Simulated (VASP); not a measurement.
Crystal: SbAu (zincblende type).

```
Au Sb
1.0
     0.00000    3.21951    3.21951
     3.21951    0.00000    3.21951
     3.21951    3.21951    0.00000
Au Sb
1 1
Direct
  0.00000 0.00000 0.00000
  0.25000 0.25000 0.25000
```

| Item | Value |
| --- | --- |
| Program | VASP 6.6.1 |
| Task | relaxation of cell and atoms |
| Functional | PBE |
| Potentials or basis | VASP PAW PBE potentials, release 64 (Au, Sb) |
| Cutoff | 600 eV |
| k mesh | 10 × 10 × 10 |
| Occupations | fermi-dirac, width 0.08 eV |
| Spin | no spin polarisation |

At the start: pressure -4.7 GPa; volume 33.37 Å³/atom.

How do energy, volume and symmetry change on relaxing?

Over 3 steps the energy falls by 55.6 meV/atom and the volume is 29.98 Å³/atom (-10.2 %); space group F-43m (No. 216, to 0.1 Å) before and after.

Step by step:
| step | energy change (eV) | largest force (eV/Å) | pressure (GPa) | volume (Å³) |
| --- | --- | --- | --- | --- |
| 1 | 0.0000 | 0.0000 | -4.71 | 66.74 |
| 2 | -0.0946 | 0.0000 | 2.46 | 57.71 |
| 3 | -0.1112 | 0.0000 | -0.01 | 59.96 |

Final structure:
```
CELL_PARAMETERS angstrom
0.00000 3.10662 3.10662
3.10662 0.00000 3.10662
3.10662 3.10662 0.00000
ATOMIC_POSITIONS crystal
Au 0.00000 0.00000 0.00000
Sb 0.25000 0.25000 0.25000
```

Timing: the PBE cell relaxation behind this (2 atoms in its input) took 1.9 min of wall time on one MPI rank of Intel Xeon 8481C. Launch command: `mpirun -np 1 vasp_std > vasp.out`. The host was shared, so the time is rough.
